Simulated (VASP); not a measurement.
# Si3N4 (P6_3/m) in VASP: single point with PBE0

Aim: the single point of Si3N4 with PBE0.

All numbers are computed with VASP 6.6.1; they aren't measurements. Logs are shortened: lines on timing, memory, paths and dates and some standing lists are left out, and cuts for length are marked.

## 1. The cell of the first run

Symmetry: P6_3/m, No. 176, hexagonal system. Conventional cell: a = 7.663 Å, b = 7.663 Å, c = 2.926 Å, α = 90.00°, β = 90.00°, γ = 120.00°. Within 2.3 Å of Si (site symmetry m) lie 4 N at 1.74 to 1.75 Å. N (site symmetry -6) has 3 Si at 1.74 Å within 2.3 Å. Within 2.3 Å of N (site symmetry m) lie 3 Si at 1.75 Å.

## 2. Single point, PBE0

The input, POSCAR:

```
Si3N4
1.0
    7.6633883300      0.0000000000      0.0000000000
   -3.8316941700      6.6366889800      0.0000000000
    0.0000000000      0.0000000000      2.9261390000
Si N
6 8
Direct
    0.2310993367      0.8249884733      0.7500000000
    0.4061108633      0.2310993367      0.2500000000
    0.8249884733      0.5938891367      0.2500000000
    0.1750115267      0.4061108633      0.7500000000
    0.5938891367      0.7689006633      0.7500000000
    0.7689006633      0.1750115267      0.2500000000
    0.3333333333      0.6666666667      0.7500000000
    0.6666666667      0.3333333333      0.2500000000
    0.9691753800      0.6699950300      0.7500000000
    0.2991803500      0.9691753800      0.2500000000
    0.6699950300      0.7008196500      0.2500000000
    0.3300049700      0.2991803500      0.7500000000
    0.0308246200      0.3300049700      0.2500000000
    0.7008196500      0.0308246200      0.7500000000
```

The input, INCAR.step1:

```
  PREC = Accurate
  ENCUT = 520
  EDIFF = 1E-5
  ISMEAR = -1
  SIGMA = 0.01
  LREAL = F
  LASPH = T
  NELM = 120
  ALGO = Normal
  ISIF = 2
  LWAVE = T
  LCHARG = F
  NBANDS = 45
  GGA = PE
  GGA_COMPAT = F
```

The input, INCAR.step2:

```
  PREC = Accurate
  ENCUT = 520
  EDIFF = 1E-6
  ISMEAR = -1
  SIGMA = 0.01
  LREAL = F
  LASPH = T
  NELM = 120
  ALGO = Normal
  ISIF = 2
  LWAVE = F
  LCHARG = F
  GGA = PE
  LHFCALC = T
  AEXX = 0.25
  PRECFOCK = Fast
  NBANDS = 45
  ISTART = 1
  GGA_COMPAT = F
```

The input, KPOINTS:

```
Automatic mesh
0
Gamma
  1 1 2
  0.25 0.25 0.25
```

Potentials or basis: VASP PAW PBE potentials, release 64 (Si, N).

Launch:

```
> cat potpaw_PBE.64/Si/POTCAR potpaw_PBE.64/N/POTCAR > POTCAR
> cp INCAR.step1 INCAR
> mpirun -np 1 vasp_std > vasp.out
> cp INCAR.step2 INCAR
> mpirun -np 1 vasp_std > vasp.out
```

OUTCAR:

```text
PREC = Accurate
   ENCUT = 520
   EDIFF = 1E-6
   ISMEAR = -1
   LREAL = F
   LASPH = T
   NELM = 120
   ISIF = 2
   GGA = PE
   LHFCALC = T
   AEXX = 0.25
   PRECFOCK = Fast
   ISTART = 1

 ion  position               nearest neighbor table
   1  0.231  0.825  0.750-   7 1.74   9 1.75  10 1.75  10 1.75   5 3.02   4 3.02   3 3.07   3 3.07
                             2 3.07   2 3.07
   2  0.406  0.231  0.250-   8 1.74  10 1.75  12 1.75  12 1.75   6 3.02   3 3.02   4 3.07   4 3.07
                             1 3.07   1 3.07
   3  0.825  0.594  0.250-   8 1.74  11 1.75   9 1.75   9 1.75   2 3.02   6 3.02   1 3.07   1 3.07
                             5 3.07   5 3.07
   4  0.175  0.406  0.750-   7 1.74  12 1.75  13 1.75  13 1.75   5 3.02   1 3.02   6 3.07   6 3.07
                             2 3.07   2 3.07
   5  0.594  0.769  0.750-   7 1.74  14 1.75  11 1.75  11 1.75   1 3.02   4 3.02   3 3.07   3 3.07
                             6 3.07   6 3.07
   6  0.769  0.175  0.250-   8 1.74  13 1.75  14 1.75  14 1.75   2 3.02   3 3.02   4 3.07   4 3.07
                             5 3.07   5 3.07
   7  0.333  0.667  0.750-   5 1.74   1 1.74   4 1.74
   8  0.667  0.333  0.250-   2 1.74   6 1.74   3 1.74
   9  0.969  0.670  0.750-   1 1.75   3 1.75   3 1.75
  10  0.299  0.969  0.250-   2 1.75   1 1.75   1 1.75
  11  0.670  0.701  0.250-   3 1.75   5 1.75   5 1.75
  12  0.330  0.299  0.750-   4 1.75   2 1.75   2 1.75
  13  0.031  0.330  0.250-   6 1.75   4 1.75   4 1.75
  14  0.701  0.031  0.750-   5 1.75   6 1.75   6 1.75

  LATTYP: Found a hexagonal cell.
 ALAT       =     7.6633883300
 C/A-ratio  =     0.3818335799

  Lattice vectors:

 A1 = (   7.6633883300,   0.0000000000,   0.0000000000)
 A2 = (  -3.8316941700,   6.6366889800,   0.0000000000)
 A3 = (   0.0000000000,   0.0000000000,   2.9261390000)

Analysis of symmetry for initial positions (statically):
=====================================================================
 Subroutine PRICEL returns:
 Original cell was already a primitive cell.

 Routine SETGRP: Setting up the symmetry group for a
 hexagonal supercell.

 Subroutine GETGRP returns: Found 12 space group operations
 (whereof  6 operations were pure point group operations)
 out of a pool of 24 trial point group operations.

The static configuration has the point symmetry S_6 .
 The point group associated with its full space group is C_6h.

Analysis of symmetry for dynamics (positions and initial velocities):
[... 143 lines left out ...]
   NKREDY  =     1    reduce k-point grid by
   NKREDZ  =     1    reduce k-point grid by
   AEXX    =    0.2500 exact exchange contribution
   HFSCREEN=    0.0000 screening length (either q_TF or 0.3 A-1)
   HFSCREENC=   0.0000 screening length for correlation (either q_TF or 0.3 A-1)
   ENCUTFOCK=  -1.0 apply spherical cutoff to Coloumb kernel
   IVDW    =     0    specifies the selected vdW correction
   LEPSILON=     F    determine dielectric tensor
   LRPA    =     F    only Hartree local field effects (RPA)
 non-spin polarized calculation
  energy-cutoff  :      520.00
  volume of cell :      148.82
 maximum number of plane-waves:      4016
 NGX is ok and might be reduce to    56

 number of electron      63.9999994 magnetization

 Free energy of the ion-electron system (eV)
  ---------------------------------------------------
  ext. energy  EPLUGINS =         0.00000000
  ---------------------------------------------------
  free energy    TOTEN  =      -144.99177896 eV

  energy without entropy =     -144.99177896  energy(sigma->0) =     -144.99177896

 E-fermi :   4.9382     XC(G=0):  -8.4361

 val. band max:        4.6933521620   @ k =   0.2500   0.2500   0.1250
 cond. band min:      12.2836620856   @ k =   0.2500   0.2500  -0.3750
 fundamental gap:      7.5903099236
 Fermi energy:         4.9382479389

 k-point     1 :       0.2500    0.2500    0.1250
  band No.  band energies     occupation
      1     -13.8798      2.00000
      2     -13.3940      2.00000
      3     -13.2979      2.00000
      4     -12.2113      2.00000
      5     -11.7934      2.00000
      6     -11.0587      2.00000
[... 36 lines left out ...]
     43      15.6921      0.00000
     44      16.0339      0.00000

 k-point     2 :       0.2500    0.2500   -0.3750
  band No.  band energies     occupation
      1     -12.5503      2.00000
      2     -12.1863      2.00000
      3     -11.9842      2.00000
      4     -11.3543      2.00000
      5     -11.1038      2.00000
      6     -10.7817      2.00000
[... 36 lines left out ...]
     43      15.3378      0.00000
     44      15.6571      0.00000
 [bands above 44 left out]

------------------------ aborting loop because EDIFF is reached ----------------------------------------

  FORCE on cell =-STRESS in cart. coord.  units (eV):
  Direction    XX          YY          ZZ          XY          YZ          ZX
  --------------------------------------------------------------------------------------
  -------------------------------------------------------------------------------------
  Total       -5.9154978     -5.9154978     -7.3540098     -0.0000001      0.0000000      0.0000000
  in kB      -63.6846296    -63.6846297    -79.1712559     -0.0000006      0.0000000      0.0000000
  external PRESSURE =     -68.8468384 kB  Pullay stress =       0.0000000 kB

 VOLUME and BASIS-vectors are now :
 -----------------------------------------------------------------------------
  energy-cutoff  :      520.00
  volume of cell :      148.82
      direct lattice vectors                 reciprocal lattice vectors
     7.663388330  0.000000000  0.000000000     0.130490582  0.075338772  0.000000000
    -3.831694170  6.636688980  0.000000000     0.000000000  0.150677545  0.000000000
     0.000000000  0.000000000  2.926139000     0.000000000  0.000000000  0.341747265

 POSITION                                       TOTAL-FORCE (eV/Angst)
 -----------------------------------------------------------------------------------
     -1.39010      5.47519      2.19460         0.023500     -0.044405      0.000000
      2.22668      1.53373      0.73153         0.050206     -0.001851     -0.000000
      4.04661      3.94146      0.73153        -0.026706     -0.042554     -0.000000
     -0.21491      2.69523      2.19460         0.026706      0.042554      0.000000
      1.60501      5.10295      2.19460        -0.050206      0.001851      0.000000
      5.22179      1.16150      0.73153        -0.023500      0.044405     -0.000000
     -0.00000      4.42446      2.19460         0.000000      0.000000      0.000000
      3.83169      2.21223      0.73153         0.000000      0.000000     -0.000000
      4.85995      4.44655      2.19460        -0.011043     -0.018053     -0.000000
     -1.42085      6.43212      0.73153         0.010113     -0.018590     -0.000000
      2.44911      4.65112      0.73153        -0.021156      0.000537      0.000000
      1.38259      1.98557      2.19460         0.021156     -0.000537     -0.000000
     -1.02826      2.19014      0.73153         0.011043      0.018053      0.000000
      5.25254      0.20457      2.19460        -0.010113      0.018590      0.000000
 -----------------------------------------------------------------------------------
    total drift:                               -0.000000      0.000001     -0.000000

  FREE ENERGIE OF THE ION-ELECTRON SYSTEM (eV)
  ---------------------------------------------------
  free  energy   TOTEN  =      -144.9917789573 eV

  energy  without entropy=     -144.9917789573  energy(sigma->0) =     -144.99177896
```

OSZICAR.step1:

```text
N       E                     dE             d eps       ncg     rms          rms(c)
DAV:   1     0.283031470765E+03    0.28303E+03   -0.31968E+04   180   0.132E+03
DAV:   2    -0.107506015921E+03   -0.39054E+03   -0.37032E+03   227   0.276E+02
DAV:   3    -0.130625644082E+03   -0.23120E+02   -0.22964E+02   224   0.712E+01
DAV:   4    -0.130989705994E+03   -0.36406E+00   -0.36290E+00   232   0.962E+00
DAV:   5    -0.130999144522E+03   -0.94385E-02   -0.94266E-02   216   0.147E+00    0.289E+01
DAV:   6    -0.114738882313E+03    0.16260E+02   -0.58709E+01   216   0.306E+01    0.128E+01
DAV:   7    -0.114705228361E+03    0.33654E-01   -0.30428E+00   224   0.708E+00    0.619E+00
DAV:   8    -0.114661627882E+03    0.43600E-01   -0.16450E-01   224   0.197E+00    0.214E+00
DAV:   9    -0.114660820195E+03    0.80769E-03   -0.37752E-02   232   0.100E+00    0.312E-01
DAV:  10    -0.114662725265E+03   -0.19051E-02   -0.38767E-03   208   0.275E-01    0.171E-01
DAV:  11    -0.114663369535E+03   -0.64427E-03   -0.91287E-04   208   0.156E-01    0.297E-02
DAV:  12    -0.114663403831E+03   -0.34296E-04   -0.52103E-05   224   0.386E-02    0.120E-02
DAV:  13    -0.114663421563E+03   -0.17732E-04   -0.16951E-05   160   0.198E-02    0.460E-03
DAV:  14    -0.114663425512E+03   -0.39490E-05   -0.37574E-06   160   0.966E-03
   1 F= -.11466343E+03 E0= -.11466343E+03  d E =-.482460E-13
```

Run time: 6.5 min. Hardware: 1 thread of Intel Xeon (Emerald Rapids), shared host; peak memory 0.28 GiB.

Results:

| Quantity | Value |
| --- | --- |
| Free energy | -144.9918 eV |
| Pressure | -6.9 GPa |
| Largest force | 0.050 eV/Å |
| Band gap on the k mesh | 7.59 eV (least direct gap 7.90 eV) |

Forces in eV/Å, atoms in the order of the input:
```
Si   0.024 -0.044  0.000
Si   0.050 -0.002  0.000
Si  -0.027 -0.043  0.000
Si   0.027  0.043  0.000
Si  -0.050  0.002  0.000
Si  -0.024  0.044  0.000
N    0.000  0.000  0.000
N    0.000  0.000  0.000
N   -0.011 -0.018  0.000
N    0.010 -0.019  0.000
N   -0.021  0.001  0.000
N    0.021 -0.001  0.000
N    0.011  0.018  0.000
N   -0.010  0.019  0.000
```

Levels at points of the mesh, in eV from the valence-band top:
```
           k point  band 28  band 29  band 30  band 31  band 32  band 33  band 34  band 35  band 36  band 37
(0.25, 0.25, 0.12)    -0.97    -0.92    -0.58    -0.24     0.00     8.00     8.32     8.41     8.79     8.81
```

Caveat: the cell stands under tension; the PAW data sets were made with another functional, which shifts forces and pressure a little; a shifted mesh leaves out Γ, where band edges can lie. A k mesh can miss the band edges.
